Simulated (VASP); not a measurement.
Here is a VASP 6.6.1 calculation.

File INCAR:

```
ALGO = Normal
EDIFF = 1E-6
ENCUT = 520
GGA = PE
GGA_COMPAT = False
ISIF = 2
ISMEAR = -1
ISPIN = 2
LASPH = True
LCHARG = True
LELF = True
LORBIT = 11
LREAL = False
LVHAR = True
LWAVE = False
MAGMOM = 0 0 0 0 0 0 0 0 0.04 0.02 0 0.01 0.01 0.01 0.3 0.03 0.23 0.06 0 0.08 0 0.02 0
NBANDS = 81
NELECT = 119.0
NELM = 200
NUPDOWN = 1.0
PREC = Accurate
SIGMA = 0.01
```

KPOINTS

```
k-points
0
Gamma
  1 1 1
```

Contents of POSCAR:

```
MgSi7O15
1.0
    0.0000000000      5.0813926894      7.0944098913
    5.0813926894      0.0000000000      7.0944098913
    5.0813926894      5.0813926894      0.0000000000
Si Mg O
7 1 15
Direct
    0.2476153524      0.2427708395      0.4376487198
    0.7601998706      0.7326515241      0.9560044097
    0.0275075056      0.7016604882      0.1680745525
    0.6799715889      0.0352483114      0.5151422876
    0.4121399679      0.8380277541      0.3480556239
    0.9586712611      0.3070266838      0.8813267276
    0.0079009300     -0.0014130131      0.3121266851
    0.4702585125      0.6093703197      0.8312316716
    0.1344219488      0.2081930829      0.6795594587
    0.5619301579      0.7477798811      0.1338427445
    0.8971276815      0.8805910804      0.3281039846
    0.4673351254      0.1922756733      0.4324733107
    0.8581324135      0.7924467013      1.0402039387
    0.2162466357      0.8252260973      0.4055651104
    0.7397897662      0.3664380502      0.8796686497
    0.0460636140      0.1241797892      0.0856506267
    0.5261482057      0.7186823113      0.5417767778
    0.3067527013      0.0869830821      0.3107204781
    0.9356190504      0.5036024136      0.8971009704
    0.2205968454      0.7052359873      1.0303054414
    0.7951450676      0.1402869886      0.4759616735
    0.0883537328      0.4816853629      0.3269162523
    0.6679016665      0.8984835051      0.7446572625
```

Potentials or basis: VASP PAW PBE potentials, release 64 (Si, Mg, O).

Run with:

```bash
$ cat potpaw_PBE.64/Si/POTCAR potpaw_PBE.64/Mg/POTCAR potpaw_PBE.64/O/POTCAR > POTCAR
$ mpirun -np 1 vasp_gam > vasp.out
```

Problem. Estimate the largest force.

Solution. 0.177 eV/Å.

Forces on the atoms (eV/Å):
```
Si   0.058 -0.019  0.042
Si   0.024 -0.007 -0.010
Si   0.039 -0.047 -0.012
Si   0.027 -0.009 -0.055
Si  -0.174 -0.025 -0.019
Si  -0.028 -0.003  0.064
Si  -0.011  0.040 -0.043
Mg   0.003  0.017 -0.011
O    0.025 -0.001  0.014
O    0.084  0.021  0.022
O   -0.005 -0.005  0.013
O   -0.012  0.003 -0.021
O   -0.006  0.026  0.005
O    0.022 -0.026  0.059
O    0.024 -0.052 -0.025
O    0.010 -0.021 -0.009
O    0.068  0.073 -0.053
O   -0.019  0.008 -0.026
O   -0.010 -0.006  0.005
O   -0.083  0.008  0.046
O    0.019  0.000  0.039
O   -0.021  0.020 -0.019
O   -0.033  0.005 -0.005
```

Caveat: the k points lie up to 0.98 Å⁻¹ apart, too coarse for converged energies, forces and pressures; the cell carries a net charge on a neutralising background, which shifts energy and pressure; the total moment is fixed, so each spin has its own Fermi level and the state may be an excited one.

Run time: the PBE single point behind this (23 atoms in its input) took 3.1 min of wall time on one MPI rank of Intel Xeon (Emerald Rapids). The host was shared, so the time is rough.
